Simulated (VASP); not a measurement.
Write the native input for VASP 6.6.1 that does the following.

* Task: single point
* Functional: PBE
* Potentials or basis: VASP PAW PBE potentials, release 64 (Zn, O, Mg)
* Cutoff: 520 eV
* k mesh: 1 × 1 × 1
* Occupations: fermi-dirac, width 0.01 eV
* Spin: no spin polarisation
* Dipole correction: no
* Further INCAR settings: LREAL = Auto; ALGO = Normal; EDIFF = 1e-06; NBANDS = 157

The structure of MgZn15O15 (a cell with a defect) lies in POSCAR:

```
MgZn15O15
1.0
    6.5598299800      0.0000000000      0.0000000000
   -3.2799149900      5.6809794100      0.0000000000
    0.0000000000      0.0000000000     10.5880969600
Zn O Mg
15 15 1
Direct
    0.3239900639      0.1611303147      0.2619369666
    0.1673367275      0.3323294918      0.0026756461
    0.3381589505      0.1682407083      0.7515422299
    0.1765763257      0.3228527808      0.4940707494
    0.3323890662      0.6653366836      0.2509036336
    0.1673245671      0.8333230343      0.0026766850
    0.3305530834      0.6644315579      0.7479189159
    0.1765308168      0.8520120653      0.4940602660
    0.8290768267      0.1601876955      0.2502775532
    0.6642163300      0.3312763283      0.0059742558
    0.8378589875      0.1691027076      0.7524180247
    0.8290374056      0.6671485190      0.2502684864
    0.6639286782      0.8311350313     -0.0026124619
    0.8378701002      0.6671222912      0.7524117913
    0.6678539138      0.8330975451      0.5050618652
    0.1651848608      0.3289401114      0.1914940907
    0.3337010419      0.1660034181      0.9384861168
    0.1698855604      0.3302800212      0.6816463834
    0.3314848070      0.6649013713      0.4397548509
    0.1651554970      0.8345115618      0.1915064631
    0.3287512782      0.6635450911      0.9360297736
    0.1698728586      0.8379241776      0.6816278721
    0.8353777245      0.1641697554      0.4392782780
    0.6553086455      0.3267866095      0.1972747329
    0.8335689247      0.1684505313      0.9402284506
    0.6699940587      0.3341742441      0.6854196772
    0.8353266695      0.6694947694      0.4392632611
    0.6626582640      0.8304814469      0.1855074625
    0.8335532560      0.6634475727      0.9402256173
    0.6681195536      0.8332455829      0.6922510275
    0.6913638124      0.3448357860      0.5015370581
```

These files were run (other wordings do the same):

INCAR

```
  ALGO = Normal
  EDIFF = 1E-6
  ENCUT = 520
  GGA = PE
  GGA_COMPAT = F
  ISIF = 2
  ISMEAR = -1
  LASPH = T
  LCHARG = F
  LREAL = Auto
  LWAVE = F
  NBANDS = 157
  NELM = 120
  PREC = Accurate
  SIGMA = 0.01
```

KPOINTS

```
k-points
0
Gamma
  1 1 1
```

Potentials or basis: VASP PAW PBE potentials, release 64 (Zn, O, Mg).

Command:

```sh
$ cat potpaw_PBE.64/Zn/POTCAR potpaw_PBE.64/O/POTCAR potpaw_PBE.64/Mg/POTCAR > POTCAR
$ mpirun -np 1 vasp_gam > vasp.out
```

It gave:

| Item | Value |
| --- | --- |
| Pressure | 0.8 GPa |
| Largest force | 0.066 eV/Å |
| Band gap on the k mesh | 1.73 eV |

Caveat: the k points lie up to 1.11 Å⁻¹ apart, too coarse for converged energies, forces and pressures.

It took 2.6 min on 1 thread of Intel Xeon 8481C (shared host), peak memory 0.46 GiB.
